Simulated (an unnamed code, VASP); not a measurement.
**One calculation of LiF, two programs**

File INCAR:

```
SYSTEM = LiF
PREC = Accurate ; ENCUT = 520
EDIFF = 1E-6 ; ISMEAR = -1
SIGMA = 0.02 ; LREAL = .False.
LASPH = .True. ; NELM = 100
ALGO = Normal ; ISIF = 2
LWAVE = .False. ; LCHARG = .False.
GGA = PE ; NBANDS = 12
```

File KPOINTS:

```
Automatic mesh
0
Gamma
  10 10 10
  0 0 0
```

POSCAR

```
LiF
1.0
    0.0268076318      2.1446105472      2.1446105472
    2.1446105472      0.0268076318      2.1446105472
    2.1714181791      2.1714181791      0.0000000001
Li F
1 1
Direct
    0.0024338183      0.0024338183     -0.0024338183
    0.2475661817      0.2475661817      0.2524338183
```

Input for the unnamed code:

```yaml
crystal:
  lattice:
    - [0.0268076318, 2.1446105472, 2.1446105472]
    - [2.1446105472, 0.0268076318, 2.1446105472]
    - [2.1714181791, 2.1714181791, 1.0e-10]
  atoms:
    - { symbol: Li, position: [0.0024338183, 0.0024338183, -0.0024338183] }
    - { symbol: F, position: [0.2475661817, 0.2475661817, 0.2524338183] }
kpoints:
  mp_grid: { grid: [10, 10, 10] }
  band_path:
    path:
      - [0.0, 0.0, 0.0]
      - [-0.5, -0.5, 0.0]
      - [-0.375, -0.375, 0.25]
      - [-0.375, 0.0, 0.375]
      - [0.0, 0.0, 0.5]
      - [-0.5, -0.25, 0.25]
    npoints: 1
hamiltonian:
  xc: pbe
scf:
  occupations: { method: fermi_dirac, width: 0.02 }
  n_extra_bands: 4
output:
  forces: true
  stress: true
  eigenvalues: true
```

Change from the starting cell: shear_xy strain +2.5%.

Alike in both runs: task single point; functional PBE; k mesh 10 × 10 × 10; occupations fermi-dirac, width 0.02 eV; no spin polarisation.

```csv
,VASP,unnamed code
version,VASP 6.6.1,unnamed code
potentials or method,"VASP PAW PBE potentials, release 64 (Li_sv, F)","plane waves, PAW"
plane-wave cutoff (eV),520,420
valence electrons in the cell,10,10
```

VASP gave:

* gap on the k mesh at the Fermi level (eV): 7.87

Question: Which values does the unnamed code return?

Answer: gap on the k mesh at the Fermi level (eV): 7.88.

Noted on VASP's run: the cutoff is under 1.25 times that of the potentials, so the pressure is a little rough.
